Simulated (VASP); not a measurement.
# Al4FeCo3 in VASP: notebook, part 2 of 2

VASP 6.6.1. Earlier steps stand in the parts before.

## 4. Single point, PBE

File INCAR:

```
SYSTEM = Al4FeCo3
PREC     = Accurate       ! precision mode
ENCUT    = 520            ! plane-wave cutoff, eV
EDIFF    = 1E-6           ! SCF threshold, eV
ISMEAR   = 0              ! smearing method
SIGMA    = 0.1            ! smearing width, eV
LREAL    = .False.        ! projectors in reciprocal space
LASPH    = .True.         ! aspherical terms in the spheres
NELM     = 80             ! most SCF steps
ALGO     = Fast           ! electronic algorithm
ISIF     = 2              ! what is computed and relaxed
LWAVE    = .False.        ! write WAVECAR
LCHARG   = .True.         ! write CHGCAR
GGA      = PE             ! functional
LELF     = .True.         ! ELF
LVHAR    = .True.       
NBANDS   = 34             ! bands
```

File KPOINTS:

```
regular mesh
0
Gamma
  10 10 10
  0 0 0
```

File POSCAR:

```
Al4FeCo3
1.0
   -2.8541906649      2.8541906649      2.8541906649
    2.8541906649     -2.8541906649      2.8541906649
    2.8541906649      2.8541906649     -2.8541906649
Al Fe Co
4 1 3
Direct
    0.0000000000      0.5000000000      0.0000000000
    0.5000000000      0.5000000000      0.5000000000
    0.0000000000      0.0000000000      0.5000000000
    0.5000000000      0.0000000000      0.0000000000
    0.0000000000      0.0000000000      0.0000000000
    0.5000000000      0.0000000000      0.5000000000
    0.5000000000      0.5000000000      0.0000000000
    0.0000000000      0.5000000000      0.5000000000
```

On the command line:

```
$ cat potpaw_PBE.64/Al/POTCAR potpaw_PBE.64/Fe/POTCAR potpaw_PBE.64/Co/POTCAR > POTCAR
$ mpirun -np 1 vasp_std > vasp.out
```

Run time: 3.5 min. Hardware: 1 thread of AMD EPYC 7R13 (Zen 3), shared host; peak memory 0.3 GiB.

The run converged. Its results:

```yaml
Free_energy: -48.7737 eV
Pressure: 0.0 GPa
Band_gap_on_the_k_mesh: zero (an odd number of electrons rules out a gap without spin polarisation)
```

Levels at points of the mesh, in eV from the Fermi level:
```csv
k point,band 20,band 21,band 22,band 23,band 24,band 25,band 26,band 27,band 28,band 29
"(0.00, 0.00, 0.00)",-1.00,-1.00,-0.29,-0.29,-0.29,0.04,0.36,0.36,2.91,2.91
"(0.50, 0.00, 0.00)",-0.87,-0.68,-0.65,-0.30,0.02,0.54,0.99,2.05,2.23,3.73
"(0.50, 0.50, 0.50)",-0.20,-0.20,0.19,0.19,0.52,0.90,0.90,2.79,2.79,2.79
```

Caveat: the run has no spin polarisation.

## 5. Single point, PBE, collinear spin, ferromagnetic start

This run uses another cell than the first one, of 13.15 Å³/atom.

File INCAR:

```
SYSTEM = Al4FeCo3
PREC = Accurate
ENCUT = 520
EDIFF = 1E-7
ISMEAR = 0
SIGMA = 0.1
LREAL = .FALSE.
LASPH = .TRUE.
NELM = 150
ALGO = Normal
ISIF = 2
LWAVE = .FALSE.
LCHARG = .FALSE.
ISPIN = 2
MAGMOM = 0 0 0 0 4 3 3 3
LORBIT = 11
LMAXMIX = 4
GGA = PE
NBANDS = 38
```

File KPOINTS:

```
Automatic mesh
0
G
  4 4 4
  0 0 0
```

POSCAR, as its differences from that of step 4:

```diff
@@ -2,5 +2,5 @@
 1.0
-   -2.8541906649      2.8541906649      2.8541906649
-    2.8541906649     -2.8541906649      2.8541906649
-    2.8541906649      2.8541906649     -2.8541906649
+   -2.9738425000      2.9738425000      2.9738425000
+    2.9738425000     -2.9738425000      2.9738425000
+    2.9738425000      2.9738425000     -2.9738425000
 Al Fe Co
```

Potentials or basis: VASP PAW PBE potentials, release 64 (Al, Fe, Co).

On the command line:

```
$ cat potpaw_PBE.64/Al/POTCAR potpaw_PBE.64/Fe/POTCAR potpaw_PBE.64/Co/POTCAR > POTCAR
$ mpirun -np 1 vasp_std > vasp.out
```

OUTCAR:

```text
SYSTEM = Al4FeCo3
   PREC = Accurate
   ENCUT = 520
   EDIFF = 1E-7
   ISMEAR = 0
   LREAL = .FALSE.
   LASPH = .TRUE.
   NELM = 150
   ISIF = 2
   ISPIN = 2
   LORBIT = 11
   GGA = PE

 ion  position               nearest neighbor table
   1  0.000  0.500  0.000-   5 2.58   6 2.58   7 2.58   8 2.58   8 2.58   5 2.58   7 2.58   6 2.58
                             4 2.97   3 2.97   2 2.97   2 2.97   4 2.97   3 2.97
   2  0.500  0.500  0.500-   5 2.58   6 2.58   7 2.58   8 2.58   7 2.58   6 2.58   8 2.58   5 2.58
                             4 2.97   4 2.97   1 2.97   1 2.97   3 2.97   3 2.97
   3  0.000  0.000  0.500-   5 2.58   6 2.58   7 2.58   8 2.58   5 2.58   8 2.58   6 2.58   7 2.58
                             4 2.97   1 2.97   1 2.97   4 2.97   2 2.97   2 2.97
   4  0.500  0.000  0.000-   5 2.58   6 2.58   7 2.58   8 2.58   6 2.58   7 2.58   5 2.58   8 2.58
                             3 2.97   2 2.97   1 2.97   3 2.97   1 2.97   2 2.97
   5  0.000  0.000  0.000-   1 2.58   2 2.58   3 2.58   4 2.58   3 2.58   1 2.58   4 2.58   2 2.58
                             7 2.97   8 2.97   8 2.97   6 2.97   7 2.97   6 2.97
   6  0.500  0.000  0.500-   1 2.58   2 2.58   3 2.58   4 2.58   4 2.58   2 2.58   3 2.58   1 2.58
[... 852 lines left out ...]
    total drift:                               -0.000000     -0.000000      0.000000

  FREE ENERGIE OF THE ION-ELECTRON SYSTEM (eV)
  ---------------------------------------------------
  free  energy   TOTEN  =       -48.0952091740 eV

  energy  without entropy=      -48.0892194498  energy(sigma->0) =      -48.09221431

 total charge

# of ion       s       p       d       tot
------------------------------------------
    1        0.385   0.379   0.000   0.764
    2        0.385   0.379   0.000   0.764
    3        0.385   0.379   0.000   0.764
    4        0.385   0.379   0.000   0.764
    5        0.379   0.419   6.437   7.235
    6        0.393   0.408   7.429   8.230
    7        0.393   0.408   7.429   8.230
    8        0.393   0.408   7.429   8.230
--------------------------------------------------
tot          3.095   3.160  28.725  34.980

 magnetization (x)

# of ion       s       p       d       tot
------------------------------------------
    1       -0.000   0.000   0.000  -0.000
    2       -0.000   0.000   0.000  -0.000
    3       -0.000   0.000   0.000  -0.000
    4       -0.000   0.000   0.000  -0.000
    5        0.000  -0.000   0.000   0.000
    6       -0.000   0.000  -0.000  -0.000
    7       -0.000   0.000  -0.000  -0.000
    8       -0.000   0.000  -0.000  -0.000
--------------------------------------------------
tot         -0.000   0.000   0.000   0.000
```

OSZICAR:

```text
N       E                     dE             d eps       ncg     rms          rms(c)
DAV:   1     0.293330980418E+03    0.29333E+03   -0.19481E+04  1216   0.133E+03
DAV:   2    -0.326498261575E+02   -0.32598E+03   -0.30661E+03  1216   0.298E+02
DAV:   3    -0.517692707612E+02   -0.19119E+02   -0.18066E+02  1362   0.914E+01
[... 20 lines left out ...]
DAV:  24    -0.480952061027E+02   -0.53249E-05   -0.11049E-04  1758   0.211E-01    0.865E-03
DAV:  25    -0.480952082102E+02   -0.21075E-05   -0.26512E-05  1804   0.988E-02    0.428E-03
DAV:  26    -0.480952089943E+02   -0.78402E-06   -0.44640E-06  1458   0.438E-02    0.152E-03
DAV:  27    -0.480952090251E+02   -0.30885E-07   -0.54529E-06  2052   0.346E-02    0.150E-03
DAV:  28    -0.480952091467E+02   -0.12159E-06   -0.75795E-07  1410   0.863E-03    0.623E-04
DAV:  29    -0.480952091740E+02   -0.27293E-07   -0.10752E-07   824   0.688E-03
   1 F= -.48095209E+02 E0= -.48092214E+02  d E =-.598972E-02  mag=     0.0001
```

stdout:

```text
POSCAR found type information on POSCAR AlFeCo
 POSCAR found :  3 types and       8 ions
 scaLAPACK will be used
 LDA part: xc-table for (Slater+PW92), standard interpolation
 POSCAR, INCAR and KPOINTS ok, starting setup
 FFT: planning ... GRIDC
 FFT: planning ... GRID_SOFT
 FFT: planning ... GRID
 WAVECAR not read
 entering main loop
```

Run time: 2.3 min. Hardware: 1 thread of AMD EPYC 7R13 (Zen 3), shared host; peak memory 0.28 GiB.

What came out:

| Property | Result |
| --- | --- |
| Free energy | -48.0952 eV |
| Pressure | -17.2 GPa |
| Net moment | 0.00 μB per cell |
| Valence electrons inside the program's atomic spheres | Al 0.76; Fe 7.24; Co 8.23 |

Caveat: the k points lie up to 0.37 Å⁻¹ apart; the moments typed at the start vanished in this run.

## 6. Single point, PBE

File INCAR:

```
  ALGO = Fast
  EDIFF = 1E-7
  ENCUT = 520
  GGA = PE
  ISIF = 2
  ISMEAR = 0
  LASPH = T
  LCHARG = F
  LREAL = F
  LWAVE = F
  NBANDS = 34
  NELM = 60
  PREC = Accurate
  SIGMA = 0.2
```

File KPOINTS:

```
k-points
0
Gamma
  6 6 6
```

File POSCAR:

```
Al4FeCo3
1.0
   -2.8550906886      2.8547826270      2.8523011949
    2.8544701484     -2.8555683554      2.8524501231
    2.8547346201      2.8552047827     -2.8530644761
Al Fe Co
4 1 3
Direct
    0.9999810914      0.4999469348     -0.0000135726
    0.5000207217      0.5000023959      0.5000057120
    0.9999607220     -0.0000075661      0.4999784146
    0.5000372799      0.0000255261     -0.0000287414
    0.0000335933      0.0000081342      0.0000339996
    0.4999677728     -0.0000119741      0.4999778379
    0.4999905942      0.5000215159      0.0000114425
    1.0000082246      0.5000150333      0.5000349073
```

Potentials or basis: VASP PAW PBE potentials, release 64 (Al, Fe, Co).

On the command line:

```
$ cat potpaw_PBE.64/Al/POTCAR potpaw_PBE.64/Fe/POTCAR potpaw_PBE.64/Co/POTCAR > POTCAR
$ mpirun -np 1 vasp_std > vasp.out
```

Wall time 8.2 min (1 thread of AMD EPYC 7R13 (Zen 3), shared host); peak memory 0.44 GiB.

Results (log left out):

- Free energy: -48.7960 eV
- Pressure: 0.1 GPa
- Band gap on the k mesh: zero (an odd number of electrons rules out a gap without spin polarisation)

Forces in eV/Å, atoms in the order of the input:
```
Al   0.002  0.000  0.001
Al   0.001  0.000  0.000
Al   0.000  0.002  0.000
Al   0.001  0.000 -0.002
Fe  -0.001 -0.001  0.000
Co   0.000  0.000  0.000
Co  -0.001  0.000  0.000
Co  -0.001 -0.001  0.001
```

Stress tensor (GPa, compression positive):
```
0.03 0.02 0.03
0.02 0.00 0.04
0.03 0.04 0.18
```

Levels at points of the mesh, in eV from the Fermi level:
| k point | band 22 | band 23 | band 24 | band 25 | band 26 | band 27 |
| --- | --- | --- | --- | --- | --- | --- |
| (0.00, 0.00, 0.00) | -0.29 | -0.29 | -0.29 | 0.05 | 0.36 | 0.36 |
| (0.50, 0.00, 0.00) | -0.66 | -0.30 | 0.01 | 0.54 | 0.98 | 2.05 |
| (0.00, 0.50, 0.00) | -0.66 | -0.30 | 0.01 | 0.54 | 0.98 | 2.05 |
| (0.50, 0.50, 0.00) | -0.65 | -0.30 | 0.02 | 0.55 | 0.99 | 2.04 |
| (0.00, 0.00, 0.50) | -0.65 | -0.30 | 0.02 | 0.55 | 0.99 | 2.04 |
| (0.50, 0.00, 0.50) | -0.66 | -0.30 | 0.01 | 0.54 | 0.98 | 2.05 |
| (0.00, 0.50, 0.50) | -0.66 | -0.30 | 0.01 | 0.54 | 0.98 | 2.05 |
| (0.50, 0.50, 0.50) | 0.19 | 0.20 | 0.52 | 0.90 | 0.90 | 2.79 |

Caveat: the run has no spin polarisation.

## 7. Relaxation of cell and atoms, PBE

File INCAR:

```
PREC = Accurate
ENCUT = 600
EDIFF = 1E-6
ISMEAR = 0
SIGMA = 0.1
LREAL = False
LASPH = True
NELM = 80
ALGO = Fast
ISIF = 3
LWAVE = False
LCHARG = False
GGA = PE
IBRION = 2
NSW = 100
EDIFFG = -0.01
```

File KPOINTS:

```
regular mesh
0
Gamma
  10 10 10
```

File POSCAR:

```
Al4FeCo3
1.0
   -2.8539667376      2.8539667376      2.8539667376
    2.8539667376     -2.8539667376      2.8539667376
    2.8539667376      2.8539667376     -2.8539667376
Al Fe Co
4 1 3
Direct
    0.0000000000      0.5000000000      0.0000000000
    0.5000000000      0.5000000000      0.5000000000
    0.0000000000      0.0000000000      0.5000000000
    0.5000000000      0.0000000000      0.0000000000
    0.0000000000      0.0000000000      0.0000000000
    0.5000000000      0.0000000000      0.5000000000
    0.5000000000      0.5000000000      0.0000000000
    0.0000000000      0.5000000000      0.5000000000
```

On the command line:

```
$ cat potpaw_PBE.64/Al/POTCAR potpaw_PBE.64/Fe/POTCAR potpaw_PBE.64/Co/POTCAR > POTCAR
$ mpirun -np 1 vasp_std > vasp.out
```

It took 3.3 min on 1 thread of AMD EPYC 7R13 (Zen 3), shared host; peak memory 0.31 GiB.

The run converged. Its results:

- Free energy: -48.7730 eV
- Pressure after relaxing: 0.0 GPa
- Band gap on the k mesh: zero (an odd number of electrons rules out a gap without spin polarisation)

Final structure:
```yaml
crystal:
  lattice:
    - [-2.85397, 2.85397, 2.85397]
    - [2.85397, -2.85397, 2.85397]
    - [2.85397, 2.85397, -2.85397]
  atoms:
    - { symbol: Al, position: [0.00000, 0.50000, 0.00000] }
    - { symbol: Al, position: [0.50000, 0.50000, 0.50000] }
    - { symbol: Al, position: [0.00000, 0.00000, 0.50000] }
    - { symbol: Al, position: [0.50000, 0.00000, 0.00000] }
    - { symbol: Fe, position: [0.00000, 0.00000, 0.00000] }
    - { symbol: Co, position: [0.50000, 0.00000, 0.50000] }
    - { symbol: Co, position: [0.50000, 0.50000, 0.00000] }
    - { symbol: Co, position: [0.00000, 0.50000, 0.50000] }
```

Levels at points of the mesh, in eV from the Fermi level:
```
           k point  band 21  band 22  band 23  band 24  band 25  band 26  band 27  band 28
(0.00, 0.00, 0.00)    -1.00    -0.29    -0.29    -0.29     0.04     0.36     0.36     2.96
(0.50, 0.00, 0.00)    -0.68    -0.65    -0.30     0.02     0.54     0.99     2.05     2.24
(0.50, 0.50, 0.50)    -0.20     0.19     0.19     0.52     0.90     0.91     2.79     2.79
```

Caveat: the relaxation stopped at its first step, so nothing moved; the run has no spin polarisation. Spin polarisation is off, so any magnetic state and its effect on volume and gap are missing.

## 8. Summary

```tsv
task	cell	k mesh	cutoff (eV)	smearing	gap on the mesh (eV)	pressure (GPa)
single point	a = 4.944 Å, angles 109.5°, 8 atoms	6 × 6 × 6	520	gaussian 0.2 eV	none	0.0
single point	a = 4.944 Å, angles 109.5°, 8 atoms	10 × 10 × 10	520	gaussian 0.1 eV	none	0.0
single point	a = 4.943 Å, angles 109.5, 109.4, 109.5°, 8 atoms	6 × 6 × 6	520	gaussian 0.2 eV	none	0.1
relaxation of cell and atoms	relaxed from a = 4.943 Å, angles 109.5°, 8 atoms	10 × 10 × 10	600	gaussian 0.1 eV	none	0.0
```

Alike in all rows: level PBE; potentials or basis VASP PAW PBE potentials, release 64 (Al, Fe, Co); no spin polarisation.

Caveats: the run has no spin polarisation; the relaxation stopped at its first step, so nothing moved (at least some runs).

Total energies depend on the potentials used, so only differences within one code and one set of settings carry meaning.
